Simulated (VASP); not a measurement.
# TiCo3 (P1) in VASP: notebook

The runs below take TiCo3 through single point, with r2SCAN.

Everything below comes from runs of VASP 6.6.1. Logs are shortened: lines on timing, memory, paths and dates and some standing lists are left out, and cuts for length are marked.

**1. The cell of the first run**

The typed cell holds 4 atoms: a = 3.660 Å, b = 3.646 Å, c = 3.600 Å, α = 90.08°, β = 90.17°, γ = 87.63°.

**2. Single point, r2SCAN, collinear spin, ferrimagnetic start**

Contents of POSCAR:

```
TiCo3
1.0
    3.6591064345      0.0754268660     -0.0052925882
    0.0754268660      3.6456468905     -0.0024109302
   -0.0052925882     -0.0024109302      3.5996722567
Ti Co
1 3
Direct
    0.0075993681     -0.0237615617     -0.0192210298
    0.0298564329      0.4917147949      0.5033253057
    0.4901663622      0.0268329772      0.5525157989
    0.4890078737      0.5601020124      0.0495260390
```

Contents of INCAR.step1:

```
SYSTEM = TiCo3
  ALGO = Normal
  EDIFF = 1E-4
  ENCUT = 520
  GGA = PE
  ISMEAR = 0
  ISPIN = 2
  LASPH = .True.
  LCHARG = .False.
  LMAXMIX = 4
  LREAL = .False.
  LWAVE = .True.
  MAGMOM = -0.63 1.55 1.46 1.47
  NBANDS = 32
  NELM = 150
  PREC = Accurate
  SIGMA = 0.1
```

Contents of INCAR.step2:

```
SYSTEM = TiCo3
  ALGO = Normal
  EDIFF = 1E-6
  ENCUT = 520
  ISIF = 2
  ISMEAR = 0
  ISPIN = 2
  ISTART = 1
  LASPH = .True.
  LCHARG = .False.
  LMAXMIX = 4
  LMIXTAU = .True.
  LORBIT = 11
  LREAL = .False.
  LWAVE = .False.
  MAGMOM = -0.63 1.55 1.46 1.47
  METAGGA = R2SCAN
  NBANDS = 32
  NELM = 150
  PREC = Accurate
  SIGMA = 0.1
```

Contents of KPOINTS:

```
k-points
0
Gamma
  1 1 1
  0 0 0
```

Potentials or basis: VASP PAW PBE potentials, release 64 (Ti_sv, Co).

Run with:

```bash
> cat potpaw_PBE.64/Ti_sv/POTCAR potpaw_PBE.64/Co/POTCAR > POTCAR
> cp INCAR.step1 INCAR
> mpirun -np 1 vasp_gam > vasp.out
> cp INCAR.step2 INCAR
> mpirun -np 1 vasp_gam > vasp.out
```

OUTCAR:

```text
SYSTEM = TiCo3
   EDIFF = 1E-6
   ENCUT = 520
   ISIF = 2
   ISMEAR = 0
   ISPIN = 2
   ISTART = 1
   LASPH = .True.
   LORBIT = 11
   LREAL = .False.
   METAGGA = R2SCAN
   NELM = 150
   PREC = Accurate

 ion  position               nearest neighbor table
   1  0.008  0.976  0.981-   4 2.29   3 2.36   3 2.44   2 2.46   4 2.49   2 2.55   2 2.58   2 2.66
                             3 2.72   3 2.80   4 2.80   4 2.83
   2  0.030  0.492  0.503-   3 2.35   4 2.37   1 2.46   1 2.55   4 2.57   1 2.58   4 2.60   3 2.64
                             1 2.66   3 2.66   3 2.72   4 2.80
   3  0.490  0.027  0.553-   2 2.35   1 2.36   1 2.44   4 2.47   4 2.48   2 2.64   4 2.64   4 2.66
                             2 2.66   1 2.72   2 2.72   1 2.80
   4  0.489  0.560  0.050-   1 2.29   2 2.37   3 2.47   3 2.48   1 2.49   2 2.57   2 2.60   3 2.64
                             3 2.66   2 2.80   1 2.80   1 2.83

  LATTYP: Found a triclinic cell.
 ALAT       =     3.6598875833
 B/A-ratio  =     1.3821683243
 C/A-ratio  =     0.9835485033
 COS(alpha) =     0.0011385645
 COS(beta)  =     0.0029298896
 COS(gamma) =     0.6937400365

  Lattice vectors:

 A1 = (   3.6591064345,   0.0754268660,  -0.0052925882)
 A2 = (   3.5836795685,  -3.5702200245,  -0.0028816580)
 A3 = (   0.0052925882,   0.0024109302,  -3.5996722567)

Analysis of symmetry for initial positions (statically):
=====================================================================
 Subroutine PRICEL returns:
 Original cell was already a primitive cell.

 Routine SETGRP: Setting up the symmetry group for a
 triclinic supercell.

 Subroutine GETGRP returns: Found  1 space group operations
 (whereof  1 operations were pure point group operations)
 out of a pool of  2 trial point group operations.

The static configuration has the point symmetry C_1 .

Analysis of symmetry for dynamics (positions and initial velocities):
=====================================================================
 Subroutine PRICEL returns:
 Original cell was already a primitive cell.

 Routine SETGRP: Setting up the symmetry group for a
 triclinic supercell.

 Subroutine GETGRP returns: Found  1 space group operations
 (whereof  1 operations were pure point group operations)
 out of a pool of  2 trial point group operations.

The dynamic configuration has the point symmetry C_1 .

Analysis of structural, dynamic, and magnetic symmetry:
=====================================================================
 Subroutine PRICEL returns:
 Original cell was already a primitive cell.

 Routine SETGRP: Setting up the symmetry group for a
 triclinic supercell.

 Subroutine GETGRP returns: Found  1 space group operations
 (whereof  1 operations were pure point group operations)
 out of a pool of  2 trial point group operations.

The overall configuration has the point symmetry C_1 .

 Subroutine INISYM returns: Found  1 space group operations
 (whereof  1 operations are pure point group operations),
 and found     1 'primitive' translations

----------------------------------------------------------------------------------------

                                     Primitive cell

  volume of cell :      47.9983

  direct lattice vectors                    reciprocal lattice vectors
     3.659106434  0.075426866 -0.005292588     0.273407940 -0.005656429  0.000398202
     0.075426866  3.645646891 -0.002410930    -0.005656429  0.274416887  0.000175478
    -0.005292588 -0.002410930  3.599672257     0.000398202  0.000175478  0.277803772

  length of vectors
     3.659887583  3.646427879  3.599676955     0.273466736  0.274475233  0.277804113

  position of ions in fractional coordinates (direct lattice)
     0.007599368  0.976238438  0.980778970
     0.029856433  0.491714795  0.503325306
     0.490166362  0.026832977  0.552515799
     0.489007874  0.560102012  0.049526039

  ion indices of the primitive-cell ions
   primitive index   ion index
                 1           1
                 2           2
                 3           3
                 4           4

----------------------------------------------------------------------------------------

 KPOINTS: k-points

Automatic generation of k-mesh.
 Grid dimensions read from file:
 generate k-points for:    1    1    1

 Generating k-lattice:

  Cartesian coordinates                     Fractional coordinates (reciprocal lattice)
     0.273407940 -0.005656429  0.000398202     1.000000000  0.000000000  0.000000000
    -0.005656429  0.274416887  0.000175478    -0.000000000  1.000000000  0.000000000
     0.000398202  0.000175478  0.277803772     0.000000000  0.000000000  1.000000000

  Length of vectors
     0.273466736  0.274475233  0.277804113

  Shift w.r.t. Gamma in fractional coordinates (k-lattice)
     0.000000000  0.000000000  0.000000000

 Subroutine IBZKPT returns following result:
 ===========================================

 Found      1 irreducible k-points:

 Following reciprocal coordinates:
            Coordinates               Weight
  0.000000  0.000000  0.000000      1.000000
   k-points           NKPTS =      1   k-points in BZ     NKDIM =      1   number of bands    NBANDS=     32
   number of dos      NEDOS =    301   number of ions     NIONS =      4
   total plane-waves  NPLWV =  21952
   dimension x,y,z NGX =    28 NGY =   28 NGZ =   28
   dimension x,y,z NGXF=    56 NGYF=   56 NGZF=   56
   ions per type =               1   3
   NGX,Y,Z   is equivalent  to a cutoff of  12.72, 12.77, 12.93 a.u.
   NGXF,Y,Z  is equivalent  to a cutoff of  25.44, 25.53, 25.86 a.u.
 SYSTEM =  TiCo3
   PREC   = accura    normal or accurate (medium, high low for compatibility)
   ISTART =      1    job   : 0-new  1-cont  2-samecut
   ICHARG =      0    charge: 1-file 2-atom 10-const
   ISPIN  =      2    spin polarized calculation?
   LNONCOLLINEAR =      F non collinear calculations
   LSORBIT =      F    spin-orbit coupling
   LASPH  =      T    aspherical Exc in radial PAW
   ENCUT  =  520.0 eV  38.22 Ry    6.18 a.u.   6.80  6.78  6.69*2*pi/ulx,y,z
   NELM   =    150;   NELMIN=  2; NELMDL=  0     # of ELM steps
   EDIFF  = 0.1E-05   stopping-criterion for ELM
   LREAL  =      F    real-space projection
   EDIFFG = 0.1E-04   stopping-criterion for IOM
   NSW    =      0    number of steps for IOM
   IBRION =     -1    ionic relax: 0-MD 1-quasi-New 2-CG
   NFREE  =      0    steps in history (QN), initial steepest desc. (CG)
   ISIF   =      2    stress and relaxation
   ISYM   =      2    0-nonsym 1-usesym 2-fastsym
   POTIM  = 0.5000    time-step for ionic-motion
   TEBEG  =    0.0;   TEEND  =   0.0 temperature during run
   PSTRESS=    0.0 pullay stress
   NELECT =      39.0000    total number of electrons
   NUPDOWN=      -1.0000    fix difference up-down
   EMIN   =  10.00;   EMAX   =-10.00  energy-range for DOS
   EFERMI =   0.00;   METHOD = LEGACY
   ISMEAR =     0;   SIGMA  =   0.10  broadening in eV -4-tet -1-fermi 0-gaus
   EFERMI_NEDOS =   21; number of points for ismear=-14 and -15
   IALGO  =     38    algorithm
   IMIX   =      4    mixing-type and parameters
     AMIX     =   0.40;   BMIX     =  1.00
     AMIX_MAG =   1.60;   BMIX_MAG =  1.00
  volume/ion in A,a.u.               =      12.00        80.98
  Fermi-wavevector in a.u.,A,eV,Ry     =   1.527640  2.886821 31.751688  2.333683
  Thomas-Fermi vector in A             =   2.635508
   LORBIT       =     11    0 simple, 1 ext, 2 COOP (PROOUT), +10 PAW based schemes
   METAGGA = R2SCAN    functional components
   LHFCALC =     F    Hartree Fock is set to
   AEXX    =    0.0000 exact exchange contribution
   IVDW    =     0    specifies the selected vdW correction
   LEPSILON=     F    determine dielectric tensor
   LRPA    =     F    only Hartree local field effects (RPA)
 spin polarized calculation
 Gauss-broadening in eV      SIGMA  =   0.10
  energy-cutoff  :      520.00
  volume of cell :       48.00
 maximum number of plane-waves:       647
 NGX is ok and might be reduce to    28
   NGX = 13   NGY = 13   NGZ = 13

 number of electron      39.0000014 magnetization       3.0022811

 Free energy of the ion-electron system (eV)
  ---------------------------------------------------
  ext. energy  EPLUGINS =         0.00000000
  ---------------------------------------------------
  free energy    TOTEN  =       -52.20539028 eV

  energy without entropy =      -52.20482043  energy(sigma->0) =      -52.20510536

 E-fermi :  12.1900     XC(G=0): -13.6983

 val. band max:       11.9756314626   @ k =   0.0000   0.0000   0.0000
 cond. band min:      12.4043591838   @ k =   0.0000   0.0000   0.0000
 fundamental gap:      0.4287277213
 Fermi energy:        12.1899953227

 spin component 1

 k-point     1 :       0.0000    0.0000    0.0000
  band No.  band energies     occupation
      1     -48.0876      1.00000
      2     -23.4520      1.00000
      3     -23.3981      1.00000
      4     -23.3514      1.00000
      5       1.6861      1.00000
      6       5.5081      1.00000
[... 23 lines left out ...]
     30      20.9565      0.00000
     31      21.1891      0.00000
 Fermi energy:        12.1899953227

 spin component 2

 k-point     1 :       0.0000    0.0000    0.0000
  band No.  band energies     occupation
      1     -47.9166      1.00000
      2     -23.4161      1.00000
      3     -23.2779      1.00000
      4     -22.9877      1.00000
      5       1.6459      1.00000
      6       6.1393      1.00000
[... 23 lines left out ...]
     30      21.5240      0.00000
     31      21.7066      0.00000
 [bands above 31 left out]

------------------------ aborting loop because EDIFF is reached ----------------------------------------

  FORCE on cell =-STRESS in cart. coord.  units (eV):
  Direction    XX          YY          ZZ          XY          YZ          ZX
  --------------------------------------------------------------------------------------
  -------------------------------------------------------------------------------------
  Total       -6.4824495     -1.5687168     -2.0228784     -1.6385299     -1.0427498     -1.6206138
  in kB     -216.3831701    -52.3635254    -67.5233703    -54.6938769    -34.8068268    -54.0958410
  external PRESSURE =    -112.0900219 kB  Pullay stress =       0.0000000 kB

 VOLUME and BASIS-vectors are now :
 -----------------------------------------------------------------------------
  energy-cutoff  :      520.00
  volume of cell :       48.00
      direct lattice vectors                 reciprocal lattice vectors
     3.659106434  0.075426866 -0.005292588     0.273407940 -0.005656429  0.000398202
     0.075426866  3.645646891 -0.002410930    -0.005656429  0.274416887  0.000175478
    -0.005292588 -0.002410930  3.599672257     0.000398202  0.000175478  0.277803772

 POSITION                                       TOTAL-FORCE (eV/Angst)
 -----------------------------------------------------------------------------------
      0.09625      3.55723      3.52809         0.386520      1.818753      2.069338
      0.14367      1.79366      1.81046         0.805638     -3.081112     -3.054543
      1.79267      0.13346      1.98622        -0.048308     -0.784507      0.503921
      1.83132      2.07870      0.17434        -1.143849      2.046866      0.481284
 -----------------------------------------------------------------------------------
    total drift:                                0.007435     -0.005667      0.015272

  FREE ENERGIE OF THE ION-ELECTRON SYSTEM (eV)
  ---------------------------------------------------
  free  energy   TOTEN  =       -52.2053902807 eV

  energy  without entropy=      -52.2048204302  energy(sigma->0) =      -52.20510536

 total charge

# of ion       s       p       d       tot
------------------------------------------
    1        2.253   6.011   2.357  10.620
    2        0.500   0.181   7.736   8.417
    3        0.493   0.215   7.718   8.425
    4        0.481   0.224   7.771   8.476
--------------------------------------------------
tot          3.727   6.630  25.582  35.939

 magnetization (x)

# of ion       s       p       d       tot
------------------------------------------
    1        0.002   0.002   0.143   0.147
    2        0.010  -0.025   0.950   0.934
    3        0.003   0.038   1.177   1.219
    4        0.004   0.034   0.714   0.752
--------------------------------------------------
tot          0.018   0.048   2.985   3.051
```

It took 1.9 min on 1 thread of Intel Xeon 6975P-C (Granite Rapids), shared host; peak memory 0.18 GiB.

What came out:

```
Free energy                                           : -52.2054 eV
Pressure                                              : -11.2 GPa
Largest force                                         : 4.413 eV/Å
Band gap on the k mesh                                : 0.43 eV
Net moment                                            : 3.00 μB per cell
Site moments                                          : Ti +0.15; Co +0.93, +1.22, +0.75 μB
Valence electrons inside the program's atomic spheres : Ti 10.62; Co 8.42, 8.43, 8.48
```

Forces in eV/Å, atoms in the order of the input:
```
Ti   0.387  1.819  2.069
Co   0.806 -3.081 -3.055
Co  -0.048 -0.785  0.504
Co  -1.144  2.047  0.481
```

Caveat: the k points lie up to 1.75 Å⁻¹ apart; the PAW data sets were made with another functional, which shifts forces and pressure a little.

**3. Single point, r2SCAN, collinear spin, ferrimagnetic start**

POSCAR is that of step 2.

Contents of INCAR.step1:

```
SYSTEM = TiCo3
  ALGO = Normal
  EDIFF = 1E-4
  ENCUT = 520
  GGA = PE
  ISMEAR = 0
  ISPIN = 2
  LASPH = .TRUE.
  LCHARG = .FALSE.
  LMAXMIX = 4
  LREAL = .FALSE.
  LWAVE = .TRUE.
  MAGMOM = -0.63 1.55 1.46 1.47
  NBANDS = 32
  NELM = 150
  PREC = Accurate
  SIGMA = 0.1
```

Contents of INCAR.step2:

```
SYSTEM = TiCo3
  ALGO = Normal
  EDIFF = 1E-6
  ENCUT = 520
  ISIF = 2
  ISMEAR = 0
  ISPIN = 2
  ISTART = 1
  LASPH = .TRUE.
  LCHARG = .TRUE.
  LELF = .TRUE.
  LMAXMIX = 4
  LMIXTAU = .TRUE.
  LORBIT = 11
  LREAL = .FALSE.
  LVHAR = .TRUE.
  LWAVE = .FALSE.
  MAGMOM = -0.63 1.55 1.46 1.47
  METAGGA = R2SCAN
  NBANDS = 32
  NELM = 150
  PREC = Accurate
  SIGMA = 0.1
```

Contents of KPOINTS:

```
k-points
0
G
  2 2 2
  0 0 0
```

Potentials or basis: VASP PAW PBE potentials, release 64 (Ti_sv, Co).

Run with:

```bash
> cat potpaw_PBE.64/Ti_sv/POTCAR potpaw_PBE.64/Co/POTCAR > POTCAR
> cp INCAR.step1 INCAR
> mpirun -np 1 vasp_std > vasp.out
> cp INCAR.step2 INCAR
> mpirun -np 1 vasp_std > vasp.out
```

Wall time 3 min (1 thread of Intel Xeon 6975P-C (Granite Rapids), shared host); peak memory 0.19 GiB.

The run converged. Its results:

| Quantity | Value |
| --- | --- |
| Free energy | -52.5950 eV |
| Pressure | -2.0 GPa |
| Largest force | 1.751 eV/Å |
| Net moment | 2.50 μB per cell |
| Site moments | Ti -0.70; Co +1.28, +1.15 μB |
| Valence electrons inside the program's atomic spheres | Ti 10.37; Co 8.34, 8.37 |

Forces on the atoms (eV/Å):
```
Ti  -0.704  1.135  1.132
Co  -0.860  0.520  0.421
Co   0.715 -0.268 -0.991
Co   0.850 -1.387 -0.562
```

Stress tensor (GPa, compression positive):
```
-2.83 -2.62 -0.70
-2.62 -2.90 -1.93
-0.70 -1.93 -0.40
```

Levels at points of the mesh, in eV from the Fermi level:
Spin up:
```csv
k point,band 18,band 19,band 20,band 21,band 22,band 23,band 24,band 25
"(0.00, 0.00, 0.00)",-0.96,-0.80,-0.67,1.42,1.59,2.73,3.11,3.14
"(0.50, 0.00, 0.00)",-1.59,-1.49,-1.13,-0.70,1.19,1.38,1.45,2.51
"(0.00, 0.50, 0.00)",-1.79,-1.57,-1.20,-0.91,1.06,1.14,1.42,2.61
"(0.50, 0.50, 0.00)",-1.84,-1.78,-1.55,-1.22,0.60,1.17,1.61,1.69
"(0.00, 0.00, 0.50)",-1.70,-1.50,-1.22,-0.88,0.84,1.09,1.34,2.66
"(0.50, 0.00, 0.50)",-1.93,-1.88,-1.67,-1.14,0.87,0.97,1.64,1.76
"(0.00, 0.50, 0.50)",-1.89,-1.67,-1.46,-1.14,0.99,1.06,1.65,1.72
"(0.50, 0.50, 0.50)",-1.07,-0.90,-0.43,0.21,0.58,0.78,1.43,1.68
```
Spin down:
```tsv
k point	band 16	band 17	band 18	band 19	band 20	band 21
(0.00, 0.00, 0.00)	0.34	0.77	1.35	1.45	1.50	1.58
(0.50, 0.00, 0.00)	-0.53	-0.37	-0.10	0.29	0.56	1.19
(0.00, 0.50, 0.00)	-0.71	-0.37	-0.18	0.20	0.46	0.87
(0.50, 0.50, 0.00)	-1.16	-0.75	-0.36	-0.33	-0.20	0.49
(0.00, 0.00, 0.50)	-0.69	-0.44	-0.19	0.26	0.46	0.81
(0.50, 0.00, 0.50)	-1.33	-0.73	-0.36	-0.29	-0.14	0.36
(0.00, 0.50, 0.50)	-0.76	-0.56	-0.44	-0.09	0.10	0.68
(0.50, 0.50, 0.50)	-0.65	-0.46	-0.39	-0.09	0.29	1.18
```

Caveat: the k points lie up to 0.87 Å⁻¹ apart; the PAW data sets were made with another functional, which shifts forces and pressure a little.

[end of part 1 of 2]
